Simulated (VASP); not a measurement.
# AlN (Fm-3m) in VASP: notebook

AlN is run at these levels: PBE; tasks: single point.

All numbers are computed with VASP 6.6.1; they aren't measurements. Logs are shortened: lines on timing, memory, paths and dates and some standing lists are left out, and cuts for length are marked.

## (1) The cell of the first run

The structure is cubic, space group Fm-3m (No. 225). Conventional cell: a = 3.969 Å, b = 3.969 Å, c = 3.969 Å, α = 90.00°, β = 90.00°, γ = 90.00°. Within 2.6 Å of Al (site symmetry m-3m) lie 6 N at 1.98 Å. N (site symmetry m-3m) has 6 Al at 1.98 Å within 2.6 Å.

## (2) Single point, PBE

Input file INCAR:

```
SYSTEM = AlN
ALGO = Normal ; EDIFF = 1E-6
ENCUT = 600 ; GGA = PE
GGA_COMPAT = .False. ; ISIF = 2
ISMEAR = 0 ; LASPH = .True.
LCHARG = .False. ; LREAL = .False.
LWAVE = .False. ; NBANDS = 11
NELM = 120 ; PREC = Accurate
SIGMA = 0.05
```

Input file KPOINTS:

```
k-points
0
Gamma
  14 14 14
  0 0 0
```

Input file POSCAR:

```
AlN
1.0
    0.0000000000      1.9845714768      1.9845714768
    1.9845714768      0.0000000000      1.9845714768
    1.9845714768      1.9845714768      0.0000000000
Al N
1 1
Direct
    0.0000000000      0.0000000000      0.0000000000
    0.5000000000      0.5000000000      0.5000000000
```

Potentials or basis: VASP PAW PBE potentials, release 64 (Al, N).

Run with:

```sh
> cat potpaw_PBE.64/Al/POTCAR potpaw_PBE.64/N/POTCAR > POTCAR
> mpirun -np 1 vasp_std > vasp.out
```

OUTCAR:

```text
SYSTEM = AlN
   EDIFF = 1E-6
   ENCUT = 600
   GGA = PE
   ISIF = 2
   ISMEAR = 0
   LASPH = .True.
   LREAL = .False.
   NELM = 120
   PREC = Accurate

 ion  position               nearest neighbor table
   1  0.000  0.000  0.000-   2 1.98   2 1.98   2 1.98   2 1.98   2 1.98   2 1.98
   2  0.500  0.500  0.500-   1 1.98   1 1.98   1 1.98   1 1.98   1 1.98   1 1.98

  LATTYP: Found a face centered cubic cell.
 ALAT       =     3.9691429536

  Lattice vectors:

 A1 = (   0.0000000000,   1.9845714768,   1.9845714768)
 A2 = (   1.9845714768,   0.0000000000,   1.9845714768)
 A3 = (   1.9845714768,   1.9845714768,   0.0000000000)

Analysis of symmetry for initial positions (statically):
=====================================================================
 Subroutine PRICEL returns:
 Original cell was already a primitive cell.

 Routine SETGRP: Setting up the symmetry group for a
 face centered cubic supercell.

 Subroutine GETGRP returns: Found 48 space group operations
 (whereof 48 operations were pure point group operations)
 out of a pool of 48 trial point group operations.

The static configuration has the point symmetry O_h .

Analysis of symmetry for dynamics (positions and initial velocities):
=====================================================================
 Subroutine PRICEL returns:
 Original cell was already a primitive cell.

 Routine SETGRP: Setting up the symmetry group for a
 face centered cubic supercell.

 Subroutine GETGRP returns: Found 48 space group operations
 (whereof 48 operations were pure point group operations)
 out of a pool of 48 trial point group operations.

The dynamic configuration has the point symmetry O_h .

 Subroutine INISYM returns: Found 48 space group operations
 (whereof 48 operations are pure point group operations),
 and found     1 'primitive' translations

----------------------------------------------------------------------------------------

                                     Primitive cell

  volume of cell :      15.6326

  direct lattice vectors                    reciprocal lattice vectors
     0.000000000  1.984571477  1.984571477    -0.251943559  0.251943559  0.251943559
     1.984571477  0.000000000  1.984571477     0.251943559 -0.251943559  0.251943559
     1.984571477  1.984571477  0.000000000     0.251943559  0.251943559 -0.251943559

  length of vectors
     2.806607898  2.806607898  2.806607898     0.436379044  0.436379044  0.436379044

  position of ions in fractional coordinates (direct lattice)
     0.000000000  0.000000000  0.000000000
     0.500000000  0.500000000  0.500000000

  ion indices of the primitive-cell ions
   primitive index   ion index
                 1           1
                 2           2

----------------------------------------------------------------------------------------

 KPOINTS: k-points

Automatic generation of k-mesh.
 Grid dimensions read from file:
 generate k-points for:   14   14   14

 Generating k-lattice:

  Cartesian coordinates                     Fractional coordinates (reciprocal lattice)
    -0.017995968  0.017995968  0.017995968     0.071428571  0.000000000  0.000000000
     0.017995968 -0.017995968  0.017995968     0.000000000  0.071428571  0.000000000
     0.017995968  0.017995968 -0.017995968     0.000000000  0.000000000  0.071428571

  Length of vectors
     0.031169932  0.031169932  0.031169932

  Shift w.r.t. Gamma in fractional coordinates (k-lattice)
     0.000000000  0.000000000  0.000000000

 Subroutine IBZKPT returns following result:
 ===========================================

 Found    104 irreducible k-points:

 Following reciprocal coordinates:
            Coordinates               Weight
  0.000000  0.000000  0.000000      1.000000
  0.071429  0.000000  0.000000      8.000000
  0.142857  0.000000  0.000000      8.000000
  0.214286  0.000000  0.000000      8.000000
  0.285714  0.000000  0.000000      8.000000
  0.357143  0.000000  0.000000      8.000000
[... 16 lines left out ...]
  0.214286  0.142857  0.000000     24.000000
  0.285714  0.142857  0.000000     24.000000
 [... further k-points ...]
   k-points           NKPTS =    104   k-points in BZ     NKDIM =    104   number of bands    NBANDS=     11
   number of dos      NEDOS =    301   number of ions     NIONS =      2
   total plane-waves  NPLWV =  13824
   dimension x,y,z NGX =    24 NGY =   24 NGZ =   24
   dimension x,y,z NGXF=    48 NGYF=   48 NGZF=   48
   ions per type =               1   1
   NGX,Y,Z   is equivalent  to a cutoff of  14.22, 14.22, 14.22 a.u.
   NGXF,Y,Z  is equivalent  to a cutoff of  28.43, 28.43, 28.43 a.u.
 SYSTEM =  AlN
   PREC   = accura    normal or accurate (medium, high low for compatibility)
   ISTART =      0    job   : 0-new  1-cont  2-samecut
   ICHARG =      2    charge: 1-file 2-atom 10-const
   ISPIN  =      1    spin polarized calculation?
   LNONCOLLINEAR =      F non collinear calculations
   LSORBIT =      F    spin-orbit coupling
   LASPH  =      T    aspherical Exc in radial PAW
   ENCUT  =  600.0 eV  44.10 Ry    6.64 a.u.   5.61  5.61  5.61*2*pi/ulx,y,z
   NELM   =    120;   NELMIN=  2; NELMDL= -5     # of ELM steps
   EDIFF  = 0.1E-05   stopping-criterion for ELM
   LREAL  =      F    real-space projection
   EDIFFG = 0.1E-04   stopping-criterion for IOM
   NSW    =      0    number of steps for IOM
   IBRION =     -1    ionic relax: 0-MD 1-quasi-New 2-CG
   NFREE  =      0    steps in history (QN), initial steepest desc. (CG)
   ISIF   =      2    stress and relaxation
   ISYM   =      2    0-nonsym 1-usesym 2-fastsym
   POTIM  = 0.5000    time-step for ionic-motion
   TEBEG  =    0.0;   TEEND  =   0.0 temperature during run
   PSTRESS=    0.0 pullay stress
   NELECT =       8.0000    total number of electrons
   NUPDOWN=      -1.0000    fix difference up-down
   EMIN   =  10.00;   EMAX   =-10.00  energy-range for DOS
   EFERMI =   0.00;   METHOD = LEGACY
   ISMEAR =     0;   SIGMA  =   0.05  broadening in eV -4-tet -1-fermi 0-gaus
   EFERMI_NEDOS =   21; number of points for ismear=-14 and -15
   IALGO  =     38    algorithm
   IMIX   =      4    mixing-type and parameters
     AMIX     =   0.40;   BMIX     =  1.00
     AMIX_MAG =   1.60;   BMIX_MAG =  1.00
  volume/ion in A,a.u.               =       7.82        52.75
  Fermi-wavevector in a.u.,A,eV,Ry     =   1.309468  2.474535 23.329982  1.714705
  Thomas-Fermi vector in A             =   2.440064
   LORBIT       =      0    0 simple, 1 ext, 2 COOP (PROOUT), +10 PAW based schemes
   GGA     = PE    functional components
   LHFCALC =     F    Hartree Fock is set to
   AEXX    =    0.0000 exact exchange contribution
   IVDW    =     0    specifies the selected vdW correction
   LEPSILON=     F    determine dielectric tensor
   LRPA    =     F    only Hartree local field effects (RPA)
 non-spin polarized calculation
 Gauss-broadening in eV      SIGMA  =   0.05
  energy-cutoff  :      600.00
  volume of cell :       15.63
 maximum number of plane-waves:       544
   NGX = 11   NGY = 11   NGZ = 11

 number of electron       8.0000000 magnetization

 Free energy of the ion-electron system (eV)
  ---------------------------------------------------
  ext. energy  EPLUGINS =         0.00000000
  ---------------------------------------------------
  free energy    TOTEN  =       -14.46914038 eV

  energy without entropy =      -14.46914038  energy(sigma->0) =      -14.46914038

 E-fermi :  10.9837     XC(G=0): -12.5479

 val. band max:       10.7000760716   @ k =   0.0000   0.0000   0.0000
 cond. band min:      15.8550931474   @ k =   0.5000   0.5000   0.0000
 fundamental gap:      5.1550170758
 Fermi energy:        10.9836764096

 k-point     1 :       0.0000    0.0000    0.0000
  band No.  band energies     occupation
      1      -7.3683      2.00000
      2      10.7001      2.00000
      3      10.7001      2.00000
      4      10.7001      2.00000
      5      17.2033      0.00000
      6      23.0452      0.00000
      7      23.0452      0.00000
      8      23.0452      0.00000
      9      28.3386      0.00000
     10      28.9018      0.00000
     11      28.9018      0.00000

 k-point     2 :       0.0714    0.0000    0.0000
  band No.  band energies     occupation
      1      -7.2576      2.00000
      2      10.1478      2.00000
      3      10.6293      2.00000
      4      10.6293      2.00000
      5      17.5417      0.00000
      6      22.4885      0.00000
      7      23.2245      0.00000
      8      23.2245      0.00000
      9      27.9442      0.00000
     10      27.9442      0.00000
     11      29.2840      0.00000

 k-point     3 :       0.1429    0.0000    0.0000
  band No.  band energies     occupation
      1      -6.9302      2.00000
      2       8.8028      2.00000
      3      10.4395      2.00000
      4      10.4395      2.00000
      5      18.1249      0.00000
      6      21.7890      0.00000
      7      23.6033      0.00000
      8      23.6033      0.00000
      9      26.9445      0.00000
     10      26.9445      0.00000
     11      29.5972      0.00000

 k-point     4 :       0.2143    0.0000    0.0000
  band No.  band energies     occupation
      1      -6.4014      2.00000
      2       7.1146      2.00000
      3      10.1851      2.00000
      4      10.1851      2.00000
      5      18.2263      0.00000
      6      21.9468      0.00000
      7      23.6338      0.00000
      8      23.6338      0.00000
      9      26.9239      0.00000
     10      26.9239      0.00000
     11      29.0172      0.00000
[... 239 lines left out ...]
 k-point    22 :       0.1429    0.1429    0.0000
  band No.  band energies     occupation
      1      -6.7862      2.00000
      2       9.0008      2.00000
      3       9.9623      2.00000
      4       9.9623      2.00000
      5      18.6962      0.00000
      6      20.4095      0.00000
      7      24.2880      0.00000
      8      24.3600      0.00000
      9      24.3600      0.00000
     10      29.5833      0.00000
     11      31.7132      0.00000

 k-point    23 :       0.2143    0.1429    0.0000
  band No.  band energies     occupation
      1      -6.3990      2.00000
      2       7.9314      2.00000
      3       9.6483      2.00000
      4       9.6961      2.00000
      5      19.1431      0.00000
      6      19.8788      0.00000
      7      23.0997      0.00000
      8      24.8186      0.00000
      9      25.2035      0.00000
     10      29.4868      0.00000
     11      31.6941      0.00000

 k-point    24 :       0.2857    0.1429    0.0000
  band No.  band energies     occupation
      1      -5.8258      2.00000
      2       6.4794      2.00000
      3       9.3356      2.00000
      4       9.3712      2.00000
      5      18.8805      0.00000
      6      20.5390      0.00000
      7      22.1536      0.00000
      8      24.7695      0.00000
      9      26.2687      0.00000
     10      29.8798      0.00000
     11      31.3338      0.00000

 [... further k-points ...]

------------------------ aborting loop because EDIFF is reached ----------------------------------------

  FORCE on cell =-STRESS in cart. coord.  units (eV):
  Direction    XX          YY          ZZ          XY          YZ          ZX
  --------------------------------------------------------------------------------------
  -------------------------------------------------------------------------------------
  Total        2.1149284      2.1149284      2.1149284      0.0000000      0.0000000     -0.0000000
  in kB      216.7584421    216.7584421    216.7584421      0.0000000      0.0000000     -0.0000000
  external PRESSURE =     216.7584421 kB  Pullay stress =       0.0000000 kB

 VOLUME and BASIS-vectors are now :
 -----------------------------------------------------------------------------
  energy-cutoff  :      600.00
  volume of cell :       15.63
      direct lattice vectors                 reciprocal lattice vectors
     0.000000000  1.984571477  1.984571477    -0.251943559  0.251943559  0.251943559
     1.984571477  0.000000000  1.984571477     0.251943559 -0.251943559  0.251943559
     1.984571477  1.984571477  0.000000000     0.251943559  0.251943559 -0.251943559

 POSITION                                       TOTAL-FORCE (eV/Angst)
 -----------------------------------------------------------------------------------
      0.00000      0.00000      0.00000         0.000000     -0.000000     -0.000000
      1.98457      1.98457      1.98457        -0.000000      0.000000      0.000000
 -----------------------------------------------------------------------------------
    total drift:                               -0.000000     -0.000000      0.000000

  FREE ENERGIE OF THE ION-ELECTRON SYSTEM (eV)
  ---------------------------------------------------
  free  energy   TOTEN  =       -14.4691403755 eV

  energy  without entropy=      -14.4691403755  energy(sigma->0) =      -14.46914038
```

It took 18 s on 1 thread of Intel Xeon 8259CL, shared host; peak memory 0.15 GiB.

Results:

| Property | Result |
| --- | --- |
| Free energy | -14.4691 eV |
| Pressure | 21.7 GPa |
| Band gap on the k mesh | 5.16 eV (least direct gap 6.50 eV) |

Caveat: the cell stands under pressure. PBE gaps usually lie below the measured ones, often by a third to a half.

## (3) Single point, PBE (8.42 Å³/atom)

This run uses another cell than the first one, of 8.42 Å³/atom.

Input file INCAR:

```
ALGO = Normal ; EDIFF = 1E-6
ENCUT = 600 ; GGA = PE
GGA_COMPAT = False ; ISIF = 2
ISMEAR = 0 ; LASPH = True
LCHARG = False ; LREAL = False
LWAVE = False ; NBANDS = 11
NELM = 120 ; PREC = Accurate
SIGMA = 0.05
```

Input file KPOINTS:

```
k-points
0
Gamma
  14 14 14
```

Input file POSCAR:

```
AlN
1.0
    0.0000000000      2.0347187455      2.0347187455
    2.0347187455      0.0000000000      2.0347187455
    2.0347187455      2.0347187455      0.0000000000
Al N
1 1
Direct
    0.0000000000      0.0000000000      0.0000000000
    0.5000000000      0.5000000000      0.5000000000
```

Potentials or basis: VASP PAW PBE potentials, release 64 (Al, N).

Run with:

```sh
> cat potpaw_PBE.64/Al/POTCAR potpaw_PBE.64/N/POTCAR > POTCAR
> mpirun -np 1 vasp_std > vasp.out
```

It took 22 s on 1 thread of Intel Xeon 8259CL, shared host; peak memory 0.15 GiB.

The run converged. Its results:

```
Free energy            : -14.5477 eV
Pressure               : -0.2 GPa
Band gap on the k mesh : 4.42 eV (least direct gap 5.40 eV)
```

Levels at points of the mesh, in eV from the valence-band top:
```
           k point  band 1  band 2  band 3  band 4  band 5  band 6  band 7  band 8
(0.00, 0.00, 0.00)  -17.38    0.00    0.00    0.00    5.40   12.10   12.10   12.10
(0.50, 0.00, 0.00)  -14.20   -8.18   -1.04   -1.04    6.01   10.84   10.84   13.01
(0.50, 0.50, 0.00)  -13.24   -7.25   -2.75   -2.75    4.42    5.34   13.81   16.95
```

## (4) Single point, PBE (8.43 Å³/atom)

This run uses another cell than the first one, of 8.43 Å³/atom.

Input file INCAR:

```
SYSTEM = AlN
PREC = Accurate
ENCUT = 600
EDIFF = 1E-6
ISMEAR = 0
SIGMA = 0.05
LREAL = .False.
LASPH = .True.
NELM = 120
ALGO = Normal
ISIF = 2
LWAVE = .False.
LCHARG = .True.
GGA = PE
LELF = .True.
LVHAR = .True.
NBANDS = 11
GGA_COMPAT = .False.
```

Input file KPOINTS:

```
regular mesh
0
Gamma
  14 14 14
  0 0 0
```

Input file POSCAR:

```
AlN
1.0
    0.0000000000      2.0352713008      2.0352713008
    2.0352713008      0.0000000000      2.0352713008
    2.0352713008      2.0352713008      0.0000000000
Al N
1 1
Direct
    0.0000000000      0.0000000000      0.0000000000
    0.5000000000      0.5000000000      0.5000000000
```

Potentials or basis: VASP PAW PBE potentials, release 64 (Al, N).

Run with:

```sh
> cat potpaw_PBE.64/Al/POTCAR potpaw_PBE.64/N/POTCAR > POTCAR
> mpirun -np 1 vasp_std > vasp.out
```

OUTCAR:

```text
SYSTEM = AlN
   PREC = Accurate
   ENCUT = 600
   EDIFF = 1E-6
   ISMEAR = 0
   LREAL = .False.
   LASPH = .True.
   NELM = 120
   ISIF = 2
   GGA = PE

 ion  position               nearest neighbor table
   1  0.000  0.000  0.000-   2 2.04   2 2.04   2 2.04   2 2.04   2 2.04   2 2.04
   2  0.500  0.500  0.500-   1 2.04   1 2.04   1 2.04   1 2.04   1 2.04   1 2.04

  LATTYP: Found a face centered cubic cell.
 ALAT       =     4.0705426016

  Lattice vectors:

 A1 = (   0.0000000000,   2.0352713008,   2.0352713008)
 A2 = (   2.0352713008,   0.0000000000,   2.0352713008)
[... 522 lines left out ...]

  FORCE on cell =-STRESS in cart. coord.  units (eV):
  Direction    XX          YY          ZZ          XY          YZ          ZX
  --------------------------------------------------------------------------------------
  -------------------------------------------------------------------------------------
  Total       -0.0450328     -0.0450328     -0.0450328      0.0000000      0.0000000      0.0000000
  in kB       -4.2790023     -4.2790023     -4.2790023      0.0000000      0.0000000      0.0000000
  external PRESSURE =      -4.2790023 kB  Pullay stress =       0.0000000 kB

 VOLUME and BASIS-vectors are now :
 -----------------------------------------------------------------------------
  energy-cutoff  :      600.00
  volume of cell :       16.86
      direct lattice vectors                 reciprocal lattice vectors
     0.000000000  2.035271301  2.035271301    -0.245667494  0.245667494  0.245667494
     2.035271301  0.000000000  2.035271301     0.245667494 -0.245667494  0.245667494
     2.035271301  2.035271301  0.000000000     0.245667494  0.245667494 -0.245667494

 POSITION                                       TOTAL-FORCE (eV/Angst)
 -----------------------------------------------------------------------------------
      0.00000      0.00000      0.00000         0.000000     -0.000000      0.000000
      2.03527      2.03527      2.03527        -0.000000      0.000000     -0.000000
 -----------------------------------------------------------------------------------
    total drift:                               -0.000000     -0.000000      0.000000

  FREE ENERGIE OF THE ION-ELECTRON SYSTEM (eV)
  ---------------------------------------------------
  free  energy   TOTEN  =       -14.5476913234 eV

  energy  without entropy=      -14.5476913234  energy(sigma->0) =      -14.54769132
```

OSZICAR:

```text
N       E                     dE             d eps       ncg     rms          rms(c)
DAV:   1     0.144783779347E+02    0.14478E+02   -0.42792E+03  2320   0.704E+02
DAV:   2    -0.152751809681E+02   -0.29754E+02   -0.28113E+02  2736   0.158E+02
DAV:   3    -0.162707322848E+02   -0.99555E+00   -0.99282E+00  2791   0.263E+01
DAV:   4    -0.162751956660E+02   -0.44634E-02   -0.44630E-02  2620   0.188E+00
DAV:   5    -0.162752354813E+02   -0.39815E-04   -0.39815E-04  2699   0.174E-01    0.751E+00
DAV:   6    -0.145650736715E+02    0.17102E+01   -0.75909E+00  2667   0.152E+01    0.261E+00
DAV:   7    -0.145535888675E+02    0.11485E-01   -0.18198E-01  2543   0.312E+00    0.174E+00
DAV:   8    -0.145480520463E+02    0.55368E-02   -0.17190E-02  2477   0.123E+00    0.337E-01
DAV:   9    -0.145476352122E+02    0.41683E-03   -0.17468E-03  2665   0.261E-01    0.150E-01
DAV:  10    -0.145476992592E+02   -0.64047E-04   -0.17323E-04  2546   0.943E-02    0.440E-02
DAV:  11    -0.145476916776E+02    0.75816E-05   -0.25760E-05  2693   0.296E-02    0.841E-03
DAV:  12    -0.145476913234E+02    0.35416E-06   -0.82777E-07  1403   0.792E-03
   1 F= -.14547691E+02 E0= -.14547691E+02  d E =-.199088E-11
```

stdout:

```text
POSCAR found type information on POSCAR AlN
 POSCAR found :  2 types and       2 ions
 scaLAPACK will be used
 LDA part: xc-table for (Slater+PW92), standard interpolation
 POSCAR, INCAR and KPOINTS ok, starting setup
 FFT: planning ... GRIDC
 FFT: planning ... GRID_SOFT
 FFT: planning ... GRID
 WAVECAR not read
 entering main loop
```

Run time: 22 s. Hardware: 1 thread of Intel Xeon 8259CL, shared host; peak memory 0.15 GiB.

What came out:

```yaml
Free_energy: -14.5477 eV
Pressure: -0.4 GPa
Band_gap_on_the_k_mesh: 4.41 eV (least direct gap 5.39 eV)
```

A k mesh can miss the band edges. A hybrid or GW would open this gap; PBE tends to underestimate it.

[end of part 1 of 2]
